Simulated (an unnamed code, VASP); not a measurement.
Two plane-wave programs on TiO2

```
CELL_PARAMETERS angstrom
-1.89973 1.89973 4.84875
1.89973 -1.89973 4.84875
1.89973 1.89973 -4.84875
ATOMIC_POSITIONS crystal
Ti 0.00000 0.00000 0.00000
Ti 0.75000 0.25000 0.50000
O 0.79350 0.79350 0.00000
O 0.20650 0.20650 0.00000
O 0.95650 0.45650 0.50000
O 0.54350 0.04350 0.50000
```

Alike in both runs: functional PBE; k mesh 10 × 10 × 10; occupations gaussian, width 0.02 eV; no spin polarisation.

The unnamed code relaxed the structure, and its values are those at the end. VASP's run is a single point on that final structure, the one shown.

|  | VASP | unnamed code |
| --- | --- | --- |
| version | VASP 6.6.1 | unnamed code |
| potentials or method | VASP PAW PBE potentials, release 64 (Ti_sv, O), cutoff 520 eV | scalar-relativistic, plane waves, PAW |
| valence electrons in the cell | 48 | 48 |

|  | VASP | unnamed code | unnamed code less VASP |
| --- | --- | --- | --- |
| gap on the k mesh at the Fermi level (eV) | 2.11 | 2.13 | +0.023 |
| least direct gap on the mesh (eV) | 2.41 | 2.43 | +0.021 |
| pressure (GPa) | 0.7 | 0.0 | -0.67 |
| rms of the force components (eV/Å) | 0.009 | 0.000 | -0.0084 |

Time and hardware:

- unnamed code: 47 s of wall time on 1 thread of an Intel Xeon Platinum 8259CL (Skylake/Cascade Lake), started by `dft run input.yaml --threads 1 --pin off --max-ram 2560MiB --backend cpu --events-out ev --progress --plain --runs-dir out`.

Each time is that of a single run on a host shared with other jobs, which can slow it. The unnamed code's time covers its whole relaxation, of 4 steps. The unnamed code was a development build.
